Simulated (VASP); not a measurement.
# Al (Fm-3m) in VASP: relaxation of cell and atoms with PBEsol

Aim: the relaxation of cell and atoms of Al with PBEsol.

All numbers are computed with VASP 6.6.1; they aren't measurements. Logs are shortened: lines on timing, memory, paths and dates and some standing lists are left out, and cuts for length are marked.

## 1. The cell of the first run

The structure is cubic, space group Fm-3m (No. 225). The conventional cell has a = 4.050 Å, b = 4.050 Å, c = 4.050 Å, α = 90.00°, β = 90.00°, γ = 90.00°. Al (site symmetry m-3m) has 12 Al at 2.86 Å within 3.8 Å.

## 2. Relaxation of cell and atoms, PBEsol

Input file INCAR:

```
  ALGO = Normal
  EDIFF = 1E-7
  EDIFFG = -0.03
  ENCUT = 500
  GGA = PS
  GGA_COMPAT = F
  IBRION = 2
  ISIF = 3
  ISMEAR = 1
  LASPH = T
  LCHARG = F
  LREAL = F
  LWAVE = F
  NELM = 120
  NELMIN = 4
  NSW = 80
  PREC = Accurate
  SIGMA = 0.05
```

Input file KPOINTS:

```
k-points
0
Gamma
  9 9 9
```

Input file POSCAR:

```
Al
1.0
    2.8635070000      0.0000000000      0.0000000000
    1.4317535000      2.4798698059      0.0000000000
    1.4317535000      0.8266232686      2.3380436750
Al
1
Direct
    0.0000000000      0.0000000000      0.0000000000
```

Potentials or basis: VASP PAW PBE potentials, release 64 (Al).

Run with:

```
$ cat potpaw_PBE.64/Al/POTCAR > POTCAR
$ mpirun -np 1 vasp_std > vasp.out
```

OUTCAR:

```text
EDIFF = 1E-7
   EDIFFG = -0.03
   ENCUT = 500
   GGA = PS
   IBRION = 2
   ISIF = 3
   ISMEAR = 1
   LASPH = T
   LREAL = F
   NELM = 120
   NELMIN = 4
   NSW = 80
   PREC = Accurate

 ion  position               nearest neighbor table
   1  0.000  0.000  0.000-

  LATTYP: Found a face centered cubic cell.
 ALAT       =     4.0496104353

  Lattice vectors:

 A1 = (   2.8635070000,   0.0000000000,   0.0000000000)
 A2 = (   1.4317535000,   2.4798698059,   0.0000000000)
 A3 = (   1.4317535000,   0.8266232686,   2.3380436750)

Analysis of symmetry for initial positions (statically):
=====================================================================
 Subroutine PRICEL returns:
 Original cell was already a primitive cell.

 Routine SETGRP: Setting up the symmetry group for a
 face centered cubic supercell.

 Subroutine GETGRP returns: Found 48 space group operations
 (whereof 48 operations were pure point group operations)
 out of a pool of 48 trial point group operations.

The static configuration has the point symmetry O_h .

Analysis of symmetry for dynamics (positions and initial velocities):
=====================================================================
 Subroutine PRICEL returns:
 Original cell was already a primitive cell.

 Routine SETGRP: Setting up the symmetry group for a
 face centered cubic supercell.

 Subroutine GETGRP returns: Found 48 space group operations
 (whereof 48 operations were pure point group operations)
 out of a pool of 48 trial point group operations.

The dynamic configuration has the point symmetry O_h .

 Subroutine INISYM returns: Found 48 space group operations
 (whereof 48 operations are pure point group operations),
 and found     1 'primitive' translations

----------------------------------------------------------------------------------------

                                     Primitive cell

  volume of cell :      16.6027

  direct lattice vectors                    reciprocal lattice vectors
     2.863507000  0.000000000  0.000000000     0.349222125 -0.201623488 -0.142569336
     1.431753500  2.479869806  0.000000000     0.000000000  0.403246976 -0.142569336
     1.431753500  0.826623269  2.338043675     0.000000000  0.000000000  0.427708007

  length of vectors
     2.863507000  2.863507000  2.863507000     0.427708007  0.427708007  0.427708007

  position of ions in fractional coordinates (direct lattice)
     0.000000000  0.000000000  0.000000000

  ion indices of the primitive-cell ions
   primitive index   ion index
                 1           1

----------------------------------------------------------------------------------------

 KPOINTS: k-points

Automatic generation of k-mesh.
 Grid dimensions read from file:
 generate k-points for:    9    9    9

 Generating k-lattice:

  Cartesian coordinates                     Fractional coordinates (reciprocal lattice)
     0.038802458 -0.022402610 -0.015841037     0.111111111 -0.000000000  0.000000000
     0.000000000  0.044805220 -0.015841037     0.000000000  0.111111111  0.000000000
     0.000000000  0.000000000  0.047523112     0.000000000  0.000000000  0.111111111

  Length of vectors
     0.047523112  0.047523112  0.047523112

  Shift w.r.t. Gamma in fractional coordinates (k-lattice)
     0.000000000  0.000000000  0.000000000

 Subroutine IBZKPT returns following result:
 ===========================================

 Found     35 irreducible k-points:

 Following reciprocal coordinates:
            Coordinates               Weight
  0.000000  0.000000  0.000000      1.000000
  0.111111 -0.000000  0.000000      8.000000
  0.222222 -0.000000  0.000000      8.000000
  0.333333  0.000000 -0.000000      8.000000
  0.444444 -0.000000  0.000000      8.000000
  0.111111  0.111111  0.000000      6.000000
[... 16 lines left out ...]
 -0.333333  0.333333 -0.000000     12.000000
  0.444444  0.444444  0.000000      6.000000
 [... further k-points ...]
   k-points           NKPTS =     35   k-points in BZ     NKDIM =     35   number of bands    NBANDS=      5
   number of dos      NEDOS =    301   number of ions     NIONS =      1
   total plane-waves  NPLWV =  13824
   dimension x,y,z NGX =    24 NGY =   24 NGZ =   24
   dimension x,y,z NGXF=    48 NGYF=   48 NGZF=   48
   ions per type =               1
   NGX,Y,Z   is equivalent  to a cutoff of  13.93, 13.93, 13.93 a.u.
   NGXF,Y,Z  is equivalent  to a cutoff of  27.87, 27.87, 27.87 a.u.
 SYSTEM =  unknown system
   PREC   = accura    normal or accurate (medium, high low for compatibility)
   ISTART =      0    job   : 0-new  1-cont  2-samecut
   ICHARG =      2    charge: 1-file 2-atom 10-const
   ISPIN  =      1    spin polarized calculation?
   LNONCOLLINEAR =      F non collinear calculations
   LSORBIT =      F    spin-orbit coupling
   LASPH  =      T    aspherical Exc in radial PAW
   ENCUT  =  500.0 eV  36.75 Ry    6.06 a.u.   5.22  5.22  5.22*2*pi/ulx,y,z
   NELM   =    120;   NELMIN=  4; NELMDL= -5     # of ELM steps
   EDIFF  = 0.1E-06   stopping-criterion for ELM
   LREAL  =      F    real-space projection
   EDIFFG = -.3E-01   stopping-criterion for IOM
   NSW    =     80    number of steps for IOM
   IBRION =      2    ionic relax: 0-MD 1-quasi-New 2-CG
   NFREE  =      1    steps in history (QN), initial steepest desc. (CG)
   ISIF   =      3    stress and relaxation
   ISYM   =      2    0-nonsym 1-usesym 2-fastsym
   POTIM  = 0.5000    time-step for ionic-motion
   TEBEG  =    0.0;   TEEND  =   0.0 temperature during run
   PSTRESS=    0.0 pullay stress
   NELECT =       3.0000    total number of electrons
   NUPDOWN=      -1.0000    fix difference up-down
   EMIN   =  10.00;   EMAX   =-10.00  energy-range for DOS
   EFERMI =   0.00;   METHOD = LEGACY
   ISMEAR =     1;   SIGMA  =   0.05  broadening in eV -4-tet -1-fermi 0-gaus
   EFERMI_NEDOS =   21; number of points for ismear=-14 and -15
   IALGO  =     38    algorithm
   IMIX   =      4    mixing-type and parameters
     AMIX     =   0.40;   BMIX     =  1.00
     AMIX_MAG =   1.60;   BMIX_MAG =  1.00
  volume/ion in A,a.u.               =      16.60       112.04
  Fermi-wavevector in a.u.,A,eV,Ry     =   0.925526  1.748991 11.654731  0.856599
  Thomas-Fermi vector in A             =   2.051390
   LORBIT       =      0    0 simple, 1 ext, 2 COOP (PROOUT), +10 PAW based schemes
   GGA     = PS    functional components
   LHFCALC =     F    Hartree Fock is set to
   AEXX    =    0.0000 exact exchange contribution
   IVDW    =     0    specifies the selected vdW correction
   LEPSILON=     F    determine dielectric tensor
   LRPA    =     F    only Hartree local field effects (RPA)
 conjugate gradient relaxation of ions
 non-spin polarized calculation
 Methfessel and Paxton  Order N= 1 SIGMA  =   0.05
  energy-cutoff  :      500.00
  volume of cell :       16.60
 maximum number of plane-waves:       436
 NGX is ok and might be reduce to    24

--------------------------------------- Ionic step        1  -------------------------------------------

 number of electron       3.0000000 magnetization

 Free energy of the ion-electron system (eV)
  ---------------------------------------------------
  ext. energy  EPLUGINS =         0.00000000
  ---------------------------------------------------
  free energy    TOTEN  =        -4.05857686 eV

  energy without entropy =       -4.05780404  energy(sigma->0) =       -4.05831926

------------------------ aborting loop because EDIFF is reached ----------------------------------------

  FORCE on cell =-STRESS in cart. coord.  units (eV):
  Direction    XX          YY          ZZ          XY          YZ          ZX
  --------------------------------------------------------------------------------------
  -------------------------------------------------------------------------------------
  Total       -0.1655042     -0.1655042     -0.1655042      0.0000000      0.0000000      0.0000000
  in kB      -15.9712890    -15.9712890    -15.9712890      0.0000000      0.0000000      0.0000000
  external PRESSURE =     -15.9712890 kB  Pullay stress =       0.0000000 kB
[... 55 lines left out ...]
  energy  without entropy=       -4.0593746737  energy(sigma->0) =       -4.05988860

--------------------------------------- Ionic step        3  -------------------------------------------

 number of electron       3.0000000 magnetization

 Free energy of the ion-electron system (eV)
  ---------------------------------------------------
  ext. energy  EPLUGINS =         0.00000000
  ---------------------------------------------------
  free energy    TOTEN  =        -4.06022560 eV

  energy without entropy =       -4.05945408  energy(sigma->0) =       -4.05996843

 E-fermi :   8.0809     XC(G=0): -10.3056

 val. band max:        7.9530390470   @ k =   0.4444   0.4444   0.0000
 cond. band min:       8.0929489643   @ k =  -0.4444   0.3333   0.1111
 fundamental gap:      0.1399099173
 Fermi energy:         8.0808661197

 k-point     1 :       0.0000    0.0000    0.0000
  band No.  band energies     occupation
      1      -3.1315      2.00000
      2      20.7627      0.00000
      3      20.7627      0.00000
      4      20.7627      0.00000
      5      22.3572      0.00000

 k-point     2 :       0.1111   -0.0000    0.0000
  band No.  band energies     occupation
      1      -2.7932      2.00000
      2      17.0269      0.00000
      3      19.9618      0.00000
      4      19.9618      0.00000
      5      22.9714      0.00000
[... 169 lines left out ...]
 k-point    24 :       0.4444    0.4444    0.0000
  band No.  band energies     occupation
      1       3.8626      2.00000
      2       7.9530      2.00179
      3      13.4599      0.00000
      4      13.8379      0.00000
      5      13.8379      0.00000

 [... further k-points ...]

------------------------ aborting loop because EDIFF is reached ----------------------------------------

  FORCE on cell =-STRESS in cart. coord.  units (eV):
  Direction    XX          YY          ZZ          XY          YZ          ZX
  --------------------------------------------------------------------------------------
  -------------------------------------------------------------------------------------
  Total        0.0002957      0.0002957      0.0002957      0.0000000     -0.0000000      0.0000000
  in kB        0.0291027      0.0291027      0.0291027      0.0000000     -0.0000000      0.0000000
  external PRESSURE =       0.0291027 kB  Pullay stress =       0.0000000 kB
[... 16 lines left out ...]
  FREE ENERGIE OF THE ION-ELECTRON SYSTEM (eV)
  ---------------------------------------------------
  free  energy   TOTEN  =        -4.0602256044 eV

  energy  without entropy=       -4.0594540796  energy(sigma->0) =       -4.05996843

 reached required accuracy - stopping structural energy minimisation
```

It took 5.7 s on 1 thread of Intel Xeon 8481C, shared host; peak memory 0.13 GiB.

What came out:

| Property | Result |
| --- | --- |
| Free energy | -4.0602 eV |
| Relaxed volume | 16.28 Å³/atom |
| Relaxed cell | a = 2.845 Å, b = 2.845 Å, c = 2.845 Å, α = 60.00°, β = 60.00°, γ = 60.00° |
| Space group after relaxing (to 0.1 Å) | Fm-3m (No. 225) |
| Energy gained by relaxing | 1.6 meV/atom |
| Ionic steps | 3 |
| Pressure after relaxing | 0.0 GPa |
| Band gap on the k mesh | zero (an odd number of electrons rules out a gap without spin polarisation) |

Step by step:
```
step  energy change (eV)  largest force (eV/Å)  pressure (GPa)  volume (Å³)
   1              0.0000                0.0000           -1.60        16.60
   2             -0.0016                0.0000            0.37        16.21
   3             -0.0016                0.0000            0.00        16.28
```

Final structure:
```cif
data_structure
_symmetry_space_group_name_H-M 'P 1'
_symmetry_Int_Tables_number 1
_cell_length_a 2.8447
_cell_length_b 2.8447
_cell_length_c 2.8447
_cell_angle_alpha 60.000
_cell_angle_beta 60.000
_cell_angle_gamma 60.000
_cell_volume 16.28
loop_
_atom_site_label
_atom_site_type_symbol
_atom_site_fract_x
_atom_site_fract_y
_atom_site_fract_z
_atom_site_occupancy
Al1 Al 0.00000 0.00000 0.00000 1
```

Caveat: the PAW data sets were made with another functional, which shifts forces and pressure a little.

The gap in the log of VASP goes by the Fermi energy; the results here count the filled bands.